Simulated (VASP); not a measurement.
# Ge (I4_1/amd) in VASP: a series of runs

Runs on Ge. Level: r2SCAN. Tasks: relaxation of shape and atoms at fixed volume, single point.

Everything below comes from runs of VASP 6.6.1. Logs are shortened: lines on timing, memory, paths and dates and some standing lists are left out, and cuts for length are marked.

### 1 The cell of the first run

The structure is tetragonal, space group I4_1/amd (No. 141). The conventional cell has a = 5.044 Å, b = 5.044 Å, c = 2.758 Å, α = 90.00°, β = 90.00°, γ = 90.00°. Ge (site symmetry -4m2) has 10 Ge at 2.61 to 3.26 Å within 3.4 Å.

### 2 Relaxation of shape and atoms at fixed volume, r2SCAN (17.54 Å³/atom)

Input file POSCAR:

```
Ge
1.0
   -2.5222276473      2.5222276473      1.3789291902
    2.5222276473     -2.5222276473      1.3789291902
    2.5222276473      2.5222276473     -1.3789291902
Ge
2
Direct
    0.2500000000      0.7500000000      0.5000000000
    0.5000000000      0.5000000000      0.0000000000
```

Input file INCAR.step1:

```
SYSTEM = Ge
ALGO = Normal ; EDIFF = 1E-4
ENCUT = 600 ; GGA = PE
ISMEAR = 0 ; KPAR = 4
LASPH = .True. ; LCHARG = .False.
LREAL = .False. ; LWAVE = .True.
NELM = 80 ; PREC = Accurate
SIGMA = 0.1
```

Input file INCAR.step2:

```
SYSTEM = Ge
ALGO = Normal ; EDIFF = 1E-6
EDIFFG = -0.01 ; ENCUT = 600
IBRION = 2 ; ISIF = 4
ISMEAR = 0 ; ISTART = 1
KPAR = 4 ; LASPH = .True.
LCHARG = .False. ; LMIXTAU = .True.
LREAL = .False. ; LWAVE = .False.
METAGGA = R2SCAN ; NELM = 80
NSW = 50 ; PREC = Accurate
SIGMA = 0.1
```

Input file KPOINTS:

```
k-points
0
Gamma
  16 16 16
  0 0 0
```

Potentials or basis: VASP PAW PBE potentials, release 64 (Ge_d).

Started as:

```sh
$ cat potpaw_PBE.64/Ge_d/POTCAR > POTCAR
$ cp INCAR.step1 INCAR
$ mpirun -np 4 vasp_std > vasp.out
$ cp INCAR.step2 INCAR
$ mpirun -np 4 vasp_std > vasp.out
```

OUTCAR:

```text
SYSTEM = Ge
   EDIFF = 1E-6
   EDIFFG = -0.01
   ENCUT = 600
   IBRION = 2
   ISIF = 4
   ISMEAR = 0
   ISTART = 1
   LASPH = .True.
   LREAL = .False.
   METAGGA = R2SCAN
   NELM = 80
   NSW = 50
   PREC = Accurate

 ion  position               nearest neighbor table
   1  0.250  0.750  0.500-   2 2.61   2 2.61   2 2.61   2 2.61
   2  0.500  0.500  0.000-   1 2.61   1 2.61   1 2.61   1 2.61

  LATTYP: Found a body centered tetragonal cell.
 ALAT       =     5.0444552946
 C/A-ratio  =     0.5467108378

  Lattice vectors:

 A1 = (  -2.5222276473,   2.5222276473,   1.3789291902)
 A2 = (   2.5222276473,  -2.5222276473,   1.3789291902)
 A3 = (   2.5222276473,   2.5222276473,  -1.3789291902)

Analysis of symmetry for initial positions (statically):
=====================================================================
 Subroutine PRICEL returns:
 Original cell was already a primitive cell.

 Routine SETGRP: Setting up the symmetry group for a
 body centered tetragonal supercell.

 Subroutine GETGRP returns: Found 16 space group operations
 (whereof  8 operations were pure point group operations)
 out of a pool of 16 trial point group operations.

The static configuration has the point symmetry D_2d.
 The point group associated with its full space group is D_4h.

Analysis of symmetry for dynamics (positions and initial velocities):
=====================================================================
 Subroutine PRICEL returns:
 Original cell was already a primitive cell.

 Routine SETGRP: Setting up the symmetry group for a
 body centered tetragonal supercell.

 Subroutine GETGRP returns: Found 16 space group operations
 (whereof  8 operations were pure point group operations)
 out of a pool of 16 trial point group operations.

The dynamic configuration has the point symmetry D_2d.
 The point group associated with its full space group is D_4h.

 Subroutine INISYM returns: Found 16 space group operations
 (whereof  8 operations are pure point group operations),
 and found     1 'primitive' translations

----------------------------------------------------------------------------------------

                                     Primitive cell

  volume of cell :      35.0890

  direct lattice vectors                    reciprocal lattice vectors
    -2.522227647  2.522227647  1.378929190     0.000000000  0.198237459  0.362600200
     2.522227647 -2.522227647  1.378929190     0.198237459  0.000000000  0.362600200
[... 95 lines left out ...]
   PSTRESS=    0.0 pullay stress
   NELECT =      28.0000    total number of electrons
   NUPDOWN=      -1.0000    fix difference up-down
   EMIN   =  10.00;   EMAX   =-10.00  energy-range for DOS
   EFERMI =   0.00;   METHOD = LEGACY
   ISMEAR =     0;   SIGMA  =   0.10  broadening in eV -4-tet -1-fermi 0-gaus
   EFERMI_NEDOS =   21; number of points for ismear=-14 and -15
   IALGO  =     38    algorithm
   IMIX   =      4    mixing-type and parameters
     AMIX     =   0.40;   BMIX     =  1.00
     AMIX_MAG =   1.60;   BMIX_MAG =  1.00
  volume/ion in A,a.u.               =      17.54       118.40
  Fermi-wavevector in a.u.,A,eV,Ry     =   1.518462  2.869478 31.371329  2.305728
  Thomas-Fermi vector in A             =   2.627580
   LORBIT       =      0    0 simple, 1 ext, 2 COOP (PROOUT), +10 PAW based schemes
   METAGGA = R2SCAN    functional components
   LHFCALC =     F    Hartree Fock is set to
   AEXX    =    0.0000 exact exchange contribution
   IVDW    =     0    specifies the selected vdW correction
   LEPSILON=     F    determine dielectric tensor
   LRPA    =     F    only Hartree local field effects (RPA)
 conjugate gradient relaxation of ions
 non-spin polarized calculation
 Gauss-broadening in eV      SIGMA  =   0.10
  energy-cutoff  :      600.00
  volume of cell :       35.09
 maximum number of plane-waves:      1197
   NGX = 15   NGY = 15   NGZ = 15

--------------------------------------- Ionic step        1  -------------------------------------------

 number of electron      27.9999993 magnetization

 Free energy of the ion-electron system (eV)
  ---------------------------------------------------
  ext. energy  EPLUGINS =         0.00000000
  ---------------------------------------------------
  free energy    TOTEN  =       -26.99586278 eV

  energy without entropy =      -26.99247246  energy(sigma->0) =      -26.99416762

------------------------ aborting loop because EDIFF is reached ----------------------------------------

  FORCE on cell =-STRESS in cart. coord.  units (eV):
  Direction    XX          YY          ZZ          XY          YZ          ZX
  --------------------------------------------------------------------------------------
  -------------------------------------------------------------------------------------
  Total        1.2026269      1.2026269      1.1235124      0.0000000     -0.0000000      0.0000000
  in kB       54.9124700     54.9124700     51.3000688      0.0000000     -0.0000000      0.0000000
  external PRESSURE =      53.7083362 kB  Pullay stress =       0.0000000 kB
[... 59 lines left out ...]
--------------------------------------- Ionic step        3  -------------------------------------------

 number of electron      27.9999993 magnetization

 Free energy of the ion-electron system (eV)
  ---------------------------------------------------
  ext. energy  EPLUGINS =         0.00000000
  ---------------------------------------------------
  free energy    TOTEN  =       -26.99596180 eV

  energy without entropy =      -26.99268536  energy(sigma->0) =      -26.99432358

 E-fermi :   7.3285     XC(G=0): -12.6969

 val. band max:        7.3277991581   @ k =  -0.3125   0.3125   0.1875
 cond. band min:       7.3397889740   @ k =   0.5000   0.1250   0.0625
 fundamental gap:      0.0119898159
 Fermi energy:         7.3284816504

 k-point     1 :       0.0000    0.0000    0.0000
  band No.  band energies     occupation
      1     -18.2492      2.00000
      2     -18.1899      2.00000
      3     -18.1562      2.00000
      4     -18.1542      2.00000
      5     -18.0208      2.00000
      6     -18.0208      2.00000
[... 481 lines left out ...]
      5     -18.0219      2.00000
      6     -18.0194      2.00000
[... 10 lines left out ...]
     17      15.4457      0.00000
     18      16.4699      0.00000

 [... further k-points ...]

------------------------ aborting loop because EDIFF is reached ----------------------------------------

  FORCE on cell =-STRESS in cart. coord.  units (eV):
  Direction    XX          YY          ZZ          XY          YZ          ZX
  --------------------------------------------------------------------------------------
  -------------------------------------------------------------------------------------
  Total        1.1868041      1.1868041      1.1933586      0.0000000      0.0000000      0.0000000
  in kB       54.1899920     54.1899920     54.4892727      0.0000000      0.0000000      0.0000000
  external PRESSURE =      54.2897522 kB  Pullay stress =       0.0000000 kB
[... 17 lines left out ...]
  FREE ENERGIE OF THE ION-ELECTRON SYSTEM (eV)
  ---------------------------------------------------
  free  energy   TOTEN  =       -26.9959618011 eV

  energy  without entropy=      -26.9926853641  energy(sigma->0) =      -26.99432358

 reached required accuracy - stopping structural energy minimisation
```

It took 14 min on 4 MPI ranks of Oxide Virtual Turin-like, shared host; peak memory 0.33 GiB.

What came out:

```yaml
Free_energy: -26.9960 eV
Energy_gained_by_relaxing: 0.0 meV/atom
Ionic_steps: 3
Pressure_after_relaxing: 5.4 GPa
Band_gap_on_the_k_mesh: zero (bands 14 and 15 overlap by 5.96 eV)
```

Final structure:
```yaml
crystal:
  lattice:
    - [-2.52535, 2.52535, 1.37552]
    - [2.52535, -2.52535, 1.37552]
    - [2.52535, 2.52535, -1.37552]
  atoms:
    - { symbol: Ge, position: [0.25000, 0.75000, 0.50000] }
    - { symbol: Ge, position: [0.50000, 0.50000, 0.00000] }
```

Caveat: the PAW data sets were made with another functional, which shifts forces and pressure a little.

### 3 Single point, r2SCAN

This run uses another cell than the first one, of 18.66 Å³/atom.

Input file POSCAR:

```
Ge
1.0
   -2.5734902219      2.5734902219      1.4090864226
    2.5734902219     -2.5734902219      1.4090864226
    2.5734902219      2.5734902219     -1.4090864226
Ge
2
Direct
    0.2500000000      0.7500000000      0.5000000000
    0.5000000000      0.5000000000      0.0000000000
```

Input file INCAR.step1:

```
  PREC = Accurate
  ENCUT = 550
  ISMEAR = 0
  SIGMA = 0.15
  LREAL = False
  LASPH = True
  NELM = 120
  NBANDS = 21
  GGA = PE
  ALGO = Normal
  EDIFF = 1E-5
  LWAVE = True
  LCHARG = False
  GGA_COMPAT = False
  KPAR = 4
```

Input file INCAR.step2:

```
  PREC = Accurate
  ENCUT = 550
  EDIFF = 1E-6
  ISMEAR = 0
  SIGMA = 0.15
  LREAL = False
  LASPH = True
  NELM = 120
  ALGO = Normal
  ISIF = 2
  LWAVE = False
  LCHARG = True
  METAGGA = R2SCAN
  LMIXTAU = True
  LVHAR = True
  NBANDS = 21
  ISTART = 1
  GGA_COMPAT = False
  KPAR = 4
```

Input file KPOINTS:

```
regular mesh
0
Gamma
  26 26 26
```

Potentials or basis: VASP PAW PBE potentials, release 64 (Ge_d).

Started as:

```sh
$ cat potpaw_PBE.64/Ge_d/POTCAR > POTCAR
$ cp INCAR.step1 INCAR
$ mpirun -np 4 vasp_std > vasp.out
$ cp INCAR.step2 INCAR
$ mpirun -np 4 vasp_std > vasp.out
```

It took 14 min on 4 MPI ranks of Oxide Virtual Turin-like, shared host; peak memory 0.87 GiB.

It converged, with:

| Item | Value |
| --- | --- |
| Free energy | -27.0302 eV |
| Pressure | -0.2 GPa |
| Band gap on the k mesh | zero (bands 14 and 15 overlap by 5.68 eV) |

Stress tensor (GPa, compression positive):
```
-0.35  0.00  0.00
 0.00 -0.35  0.00
 0.00  0.00  0.20
```

Levels at points of the mesh, in eV from the Fermi level:
```
           k point  band 10  band 11  band 12  band 13  band 14  band 15  band 16  band 17  band 18  band 19
(0.00, 0.00, 0.00)   -25.14   -13.86    -4.03    -2.47    -2.47     3.81     8.00     8.00     8.36     8.56
(0.50, 0.00, 0.00)   -25.19    -8.42    -6.66    -2.65    -2.13    -1.51     2.81     3.77     5.84     9.44
(0.50, 0.50, 0.00)   -25.23   -10.98   -10.98     0.63     0.63     2.25     2.25     7.79     7.79    11.80
(0.50, 0.50, 0.50)   -25.28    -9.20    -9.20    -6.09    -6.09     6.30     6.30    11.66    11.66    16.06
```

Caveat: the PAW data sets were made with another functional, which shifts forces and pressure a little.
